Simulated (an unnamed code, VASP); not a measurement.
# SnO2: VASP beside the unnamed code

Contents of INCAR:

```
  PREC = Accurate
  ENCUT = 520
  EDIFF = 1E-7
  ISMEAR = 0
  SIGMA = 0.05
  LREAL = F
  LASPH = T
  NELM = 100
  ALGO = Normal
  ISIF = 2
  LWAVE = F
  LCHARG = F
  GGA = PE
  NBANDS = 35
```

The input KPOINTS:

```
regular mesh
0
Gamma
  6 6 8
```

File POSCAR:

```
SnO2
1.0
    4.7774634334      0.0000000000      0.0000000000
    0.0000000000      4.7774769549      0.0000000000
    0.0000000000      0.0000000000      3.3064824423
Sn O
2 4
Direct
    0.5000000000      0.5000000000      0.5000000000
    0.0000000000      0.0000000000      0.0000000000
    0.3285422861      0.3286001785      0.0000000000
    0.8285422861      0.1713998215      0.5000000000
    0.1714577139      0.8286001785      0.5000000000
    0.6714577139      0.6713998215      0.0000000000
```

Input for the unnamed code:

```yaml
crystal:
  lattice:
    - [4.7774634334, 0.0, 0.0]
    - [0.0, 4.7774769549, 0.0]
    - [0.0, 0.0, 3.3064824423]
  atoms:
    - { symbol: Sn, position: [0.5, 0.5, 0.5] }
    - { symbol: Sn, position: [0.0, 0.0, 0.0] }
    - { symbol: O, position: [0.3285422861, 0.3286001785, 0.0] }
    - { symbol: O, position: [0.8285422861, 0.1713998215, 0.5] }
    - { symbol: O, position: [0.1714577139, 0.8286001785, 0.5] }
    - { symbol: O, position: [0.6714577139, 0.6713998215, 0.0] }
basis:
  ecutwfc: 520.0
kpoints:
  mp_grid: { grid: [6, 6, 8] }
hamiltonian:
  xc: pbe
  pseudopotentials: { kind: paw, paw: { folder: soft_1 } }
scf:
  occupations: { method: gaussian, width: 0.05 }
output:
  forces: true
  stress: true
  eigenvalues: true
```

Alike in both runs: task single point; functional PBE; k mesh 6 × 6 × 8; occupations gaussian, width 0.05 eV; no spin polarisation.

|  | VASP | unnamed code |
| --- | --- | --- |
| version | VASP 6.6.1 | unnamed code |
| potentials or method | VASP PAW PBE potentials, release 64 (Sn_d, O) | scalar-relativistic, plane waves, PAW |
| plane-wave cutoff (eV) | 520 | 520 |
| valence electrons in the cell | 52 | 52 |

|  | VASP | unnamed code | unnamed code less VASP |
| --- | --- | --- | --- |
| gap on the k mesh at the Fermi level (eV) | 0.82 | 0.83 | +0.012 |
| least direct gap on the mesh (eV) | 0.82 | 0.83 | +0.012 |
| pressure (GPa) | 7.7 | 7.0 | -0.66 |
| traceless stress, the component that is largest in VASP (GPa) | -0.24 | -0.84 | -0.603 |
| rms of the force components (eV/Å) | 1.660 | 1.635 | -0.0249 |

Atom by atom the forces differ by 0.025 eV/Å (rms over components).

Cost of the runs:

- unnamed code: 2.8 s of wall time on 2 threads of an AMD EPYC 9R45 (Zen 5), started by `dft run input.yaml --threads 2 --pin off --max-ram 4096MiB --backend cpu --events-out ev --progress --plain --runs-dir out`.

Each time is that of a single run on a host shared with other jobs, which can slow it. A run may also have computed things that aren't shown. The unnamed code was a development build.
